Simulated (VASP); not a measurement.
# TiAl (R-3m) in VASP: notebook, part 2 of 2

VASP 6.6.1. Earlier steps stand in the parts before.

## Step 4: Single point, PBEsol

INCAR reads:

```
  PREC = Accurate
  ENCUT = 520
  EDIFF = 1E-6
  ISMEAR = 0
  SIGMA = 0.15
  LREAL = F
  LASPH = T
  NELM = 100
  ALGO = Fast
  ISIF = 2
  LWAVE = F
  LCHARG = F
  GGA = PS
  NBANDS = 14
```

KPOINTS reads:

```
regular mesh
0
Gamma
  16 16 16
```

POSCAR reads:

```
TiAl
1.0
    3.2852122481      0.6215266415      0.6215266415
    0.6215266415      3.2852122481      0.6215266415
    0.6215266415      0.6215266415      3.2852122481
Ti Al
1 1
Direct
    0.0000000000      0.0000000000      0.0000000000
    0.5000000000      0.5000000000      0.5000000000
```

Potentials or basis: VASP PAW PBE potentials, release 64 (Ti_sv, Al).

Command:

```
$ cat potpaw_PBE.64/Ti_sv/POTCAR potpaw_PBE.64/Al/POTCAR > POTCAR
$ mpirun -np 1 vasp_std > vasp.out
```

OUTCAR:

```text
PREC = Accurate
   ENCUT = 520
   EDIFF = 1E-6
   ISMEAR = 0
   LREAL = F
   LASPH = T
   NELM = 100
   ISIF = 2
   GGA = PS

 ion  position               nearest neighbor table
   1  0.000  0.000  0.000-   2 2.54   2 2.54   2 2.54   2 2.54   2 2.54   2 2.54
   2  0.500  0.500  0.500-   1 2.54   1 2.54   1 2.54   1 2.54   1 2.54   1 2.54

  LATTYP: Found a trigonal (rhomboedric) cell.
 ALAT       =     3.4007661265
 COS(alpha) =     0.3865030675

  Lattice vectors:
[... 595 lines left out ...]

 [... further k-points ...]

------------------------ aborting loop because EDIFF is reached ----------------------------------------

  FORCE on cell =-STRESS in cart. coord.  units (eV):
  Direction    XX          YY          ZZ          XY          YZ          ZX
  --------------------------------------------------------------------------------------
  -------------------------------------------------------------------------------------
  Total        1.9878450      1.9878450      1.9878450     -1.1254642     -1.1254642     -1.1254642
  in kB       99.1277590     99.1277590     99.1277590    -56.1234614    -56.1234614    -56.1234614
  external PRESSURE =      99.1277590 kB  Pullay stress =       0.0000000 kB

 VOLUME and BASIS-vectors are now :
 -----------------------------------------------------------------------------
  energy-cutoff  :      520.00
  volume of cell :       32.13
      direct lattice vectors                 reciprocal lattice vectors
     3.285212248  0.621526642  0.621526642     0.323891489 -0.051528191 -0.051528191
     0.621526642  3.285212248  0.621526642    -0.051528191  0.323891489 -0.051528191
     0.621526642  0.621526642  3.285212248    -0.051528191 -0.051528191  0.323891489

 POSITION                                       TOTAL-FORCE (eV/Angst)
 -----------------------------------------------------------------------------------
      0.00000      0.00000      0.00000         0.000000      0.000000     -0.000000
      2.26413      2.26413      2.26413        -0.000000      0.000000      0.000000
 -----------------------------------------------------------------------------------
    total drift:                                0.000000     -0.000000     -0.000000

  FREE ENERGIE OF THE ION-ELECTRON SYSTEM (eV)
  ---------------------------------------------------
  free  energy   TOTEN  =       -11.9580986925 eV

  energy  without entropy=      -11.9367010104  energy(sigma->0) =      -11.94739985
```

OSZICAR:

```text
N       E                     dE             d eps       ncg     rms          rms(c)
DAV:   1     0.102827951048E+03    0.10283E+03   -0.70977E+03 11712   0.109E+03
DAV:   2    -0.799367790646E+01   -0.11082E+03   -0.10639E+03 11970   0.304E+02
DAV:   3    -0.135614877933E+02   -0.55678E+01   -0.54389E+01 17732   0.656E+01
[... 14 lines left out ...]
RMM:  18    -0.119580926363E+02   -0.45220E-05   -0.47203E-05 15247   0.309E-02    0.747E-03
RMM:  19    -0.119580957463E+02   -0.31100E-05   -0.32346E-05 14209   0.210E-02    0.871E-03
RMM:  20    -0.119580972176E+02   -0.14713E-05   -0.15369E-05 13251   0.147E-02    0.107E-02
RMM:  21    -0.119580982278E+02   -0.10102E-05   -0.10838E-05 11335   0.105E-02    0.109E-02
RMM:  22    -0.119580986925E+02   -0.46463E-06   -0.54606E-06  9962   0.807E-03
   1 F= -.11958099E+02 E0= -.11947400E+02  d E =-.213977E-01
```

stdout:

```text
POSCAR found type information on POSCAR TiAl
 POSCAR found :  2 types and       2 ions
 scaLAPACK will be used
 -----------------------------------------------------------------------------
|                                                                             |
|                                                                             |
|     You enforced a specific xc type in the INCAR file but a different       |
|     I HOPE YOU KNOW WHAT YOU ARE DOING!                                     |
|                                                                             |
 -----------------------------------------------------------------------------

 LDA part: xc-table for (Slater+PW92), standard interpolation
 POSCAR, INCAR and KPOINTS ok, starting setup
 FFT: planning ... GRIDC
 FFT: planning ... GRID_SOFT
 FFT: planning ... GRID
 WAVECAR not read
 entering main loop
WARNING in EDDRMM: call to ZHEGV failed, returncode =   8  4     10
WARNING in EDDRMM: call to ZHEGV failed, returncode =   6  3      5
WARNING in EDDRMM: call to ZHEGV failed, returncode =   6  3     11
WARNING in EDDRMM: call to ZHEGV failed, returncode =   6  3     10
WARNING in EDDRMM: call to ZHEGV failed, returncode =   8  4     13
WARNING in EDDRMM: call to ZHEGV failed, returncode =   6  3     13
```

Run time: 2.4 min. Hardware: 1 thread of Intel Xeon 6975P-C (Granite Rapids), shared host; peak memory 0.31 GiB.

Results:

| Quantity | Value |
| --- | --- |
| Free energy | -11.9581 eV |
| Pressure | 9.9 GPa |
| Band gap on the k mesh | zero (an odd number of electrons rules out a gap without spin polarisation) |

Caveat: the cell stands under pressure; the PAW data sets were made with another functional, which shifts forces and pressure a little.

## Step 5: The runs side by side

```csv
cell,gap on the mesh (eV),pressure (GPa)
"a = 3.197 Å, angles 95.9°, 2 atoms",none,0.6
"a = 3.203 Å, angles 82.7°, 2 atoms",none,1.0
"a = 3.401 Å, angles 67.3°, 2 atoms",none,9.9
```

Alike in all rows: task single point; level PBEsol; potentials or basis VASP PAW PBE potentials, release 64 (Ti_sv, Al); no spin polarisation; k mesh 16 × 16 × 16; cutoff (eV) 520; smearing gaussian 0.15 eV.

Caveats: the PAW data sets were made with another functional, which shifts forces and pressure a little; the cell stands under pressure (at least some runs).

Total energies depend on the potentials used, so only differences within one code and one set of settings carry meaning.
